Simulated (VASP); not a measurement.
Write the native input for VASP 6.6.1 that does the following.

```yaml
Task: single point
Functional: PBE
Potentials_or_basis: VASP PAW PBE potentials, release 64 (Si, C)
Cutoff: 520 eV
k_mesh: 3 × 3 × 3
Occupations: fermi-dirac, width 0.01 eV
Spin: no spin polarisation
Dipole_correction: no
Further_INCAR_settings: LREAL = Auto; ALGO = Normal; EDIFF = 1e-06; NBANDS = 141
```

The structure of Si14C13 (a cell with a defect) lies in POSCAR:

```
Si14C13
1.0
    0.0000000000      6.5370000000      6.5370000000
    6.5370000000      0.0000000000      6.5370000000
    6.5370000000      6.5370000000      0.0000000000
Si C
28 26
Direct
   -0.0106445230     -0.0106445230     -0.0106445230
   -0.0106445230     -0.0106445230      0.3652669023
    0.0002995646      0.0002995646      0.6663671020
   -0.0106445230      0.3652669023     -0.0106445230
   -0.0001305103      0.3335543920      0.3335543920
   -0.0001305103      0.3335543920      0.6663550597
    0.0002995646      0.6663671020      0.0002995646
   -0.0001305103      0.6663550597      0.3335543920
    0.0002995646      0.6663671020      0.6663671020
    0.3652669023     -0.0106445230     -0.0106445230
    0.3335543920     -0.0001305103      0.3335543920
    0.3335543920     -0.0001305103      0.6663550597
    0.3335543920      0.3335543920     -0.0001305103
    0.3333333333      0.3333333333      0.3333333333
    0.3335543920      0.3335543920      0.6663550597
    0.3335543920      0.6663550597     -0.0001305103
    0.3335543920      0.6663550597      0.3335543920
    0.3332658314      0.6666891673      0.6666891673
    0.6663671020      0.0002995646      0.0002995646
    0.6663550597     -0.0001305103      0.3335543920
    0.6663671020      0.0002995646      0.6663671020
    0.6663550597      0.3335543920     -0.0001305103
    0.6663550597      0.3335543920      0.3335543920
    0.6666891673      0.3332658314      0.6666891673
    0.6663671020      0.6663671020      0.0002995646
    0.6666891673      0.6666891673      0.3332658314
    0.6666891673      0.6666891673      0.6666891673
    0.0833333333      0.0833333333      0.0833333333
    0.0838190029      0.0838190029      0.4216810971
    0.0838190029      0.0838190029      0.7440142304
    0.0838190029      0.4216810971      0.0838190029
    0.0834272120      0.4166353738      0.4166353738
    0.0838190029      0.4216810971      0.7440142304
    0.0838190029      0.7440142304      0.0838190029
    0.0838190029      0.7440142304      0.4216810971
    0.0829987623      0.7501115237      0.7501115237
    0.4216810971      0.0838190029      0.0838190029
    0.4166353738      0.0834272120      0.4166353738
    0.4216810971      0.0838190029      0.7440142304
    0.4166353738      0.4166353738      0.0834272120
    0.4166353738      0.4166353738      0.4166353738
    0.4166348015      0.4166348015      0.7500318652
    0.4216810971      0.7440142304      0.0838190029
    0.4166348015      0.7500318652      0.4166348015
    0.4166348015      0.7500318652      0.7500318652
    0.7440142304      0.0838190029      0.0838190029
    0.7440142304      0.0838190029      0.4216810971
    0.7501115237      0.0829987623      0.7501115237
    0.7440142304      0.4216810971      0.0838190029
    0.7500318652      0.4166348015      0.4166348015
    0.7500318652      0.4166348015      0.7500318652
    0.7501115237      0.7501115237      0.0829987623
    0.7500318652      0.7500318652      0.4166348015
    0.7501115237      0.7501115237      0.7501115237
```

One way to write it, as run:

INCAR

```
SYSTEM = Si14C13
PREC = Accurate ; ENCUT = 520
EDIFF = 1E-6 ; ISMEAR = -1
SIGMA = 0.01 ; LREAL = Auto
LASPH = .True. ; NELM = 100
ALGO = Normal ; ISIF = 2
LWAVE = .False. ; LCHARG = .False.
GGA = PE ; NBANDS = 141
```

KPOINTS

```
Automatic mesh
0
Gamma
  3 3 3
  0 0 0
```

Potentials or basis: VASP PAW PBE potentials, release 64 (Si, C).

The run is started by

```bash
$ cat potpaw_PBE.64/Si/POTCAR potpaw_PBE.64/C/POTCAR > POTCAR
$ mpirun -np 1 vasp_std > vasp.out
```

Results of the run:

* Pressure: 9.5 GPa
* Largest force: 0.027 eV/Å
* Band gap on the k mesh: 0.77 eV

It took 6.8 min on 1 thread of Intel(R) Xeon(R) 6975P-C (Granite Rapids), with other jobs on the host, peak memory 0.75 GiB.
